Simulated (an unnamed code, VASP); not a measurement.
## ZrWSe3 in VASP and in the unnamed code

```
Zr W Se
1.0
     3.43058    0.00000    0.00000
    -1.71529    2.97097    0.00000
     0.00000    0.00000   24.06121
Zr W Se
2 2 6
Direct
  0.66667 0.33333 0.94742
  0.33333 0.66667 0.05258
  0.33333 0.66667 0.65310
  0.66667 0.33333 0.34690
  0.66667 0.33333 0.72118
  0.66667 0.33333 0.58494
  0.33333 0.66667 0.27882
  0.33333 0.66667 0.41506
  0.00000 0.00000 0.87597
  0.00000 0.00000 0.12403
```

Alike in both runs: functional PBE; k mesh 12 × 12 × 2; occupations gaussian, width 0.1 eV; no spin polarisation.

The unnamed code relaxed the structure, and its values are those at the end. VASP's run is a single point on that final structure, the one shown.

```csv
,VASP,unnamed code
version,VASP 6.6.1,unnamed code
potentials or method,"VASP PAW PBE potentials, release 64 (Zr_sv, W_sv, Se)","scalar-relativistic, plane waves, PAW"
plane-wave cutoff (eV),520,420
valence electrons in the cell,88,148
```

|  | VASP | unnamed code | unnamed code less VASP |
| --- | --- | --- | --- |
| gap on the k mesh at the Fermi level (eV) | none | none | - |
| pressure (GPa) | 0.2 | 0.0 | -0.17 |
| rms of the force components (eV/Å) | 0.016 | 0.000 | -0.0159 |

A gap of «none» marks a metal or a gap that the smearing closes. With one functional, cell and mesh, what is left measures potentials, basis and numerics. VASP's potentials hold 88 valence electrons a cell and the unnamed code's 148, so a difference there can come from the potentials and not from the codes.

Spin-orbit coupling is off throughout.

Cost of the runs:

|  | VASP | unnamed code |
| --- | --- | --- |
| wall time | not given | 40 s |
| run on | 1 core | 3 threads |
| processor | Intel Xeon Platinum 8559C (Emerald Rapids) | Arm Neoverse V1 |
| launch command | `mpirun -np 1 vasp_std > vasp.out` | `dft run input.yaml --threads 3 --pin off --max-ram 7680MiB --backend cpu --events-out ev --progress --plain --runs-dir out` |

Each time is that of a single run on a shared host, so it is rough. The unnamed code's time covers its whole relaxation, of 2 steps. The unnamed code was a development build.
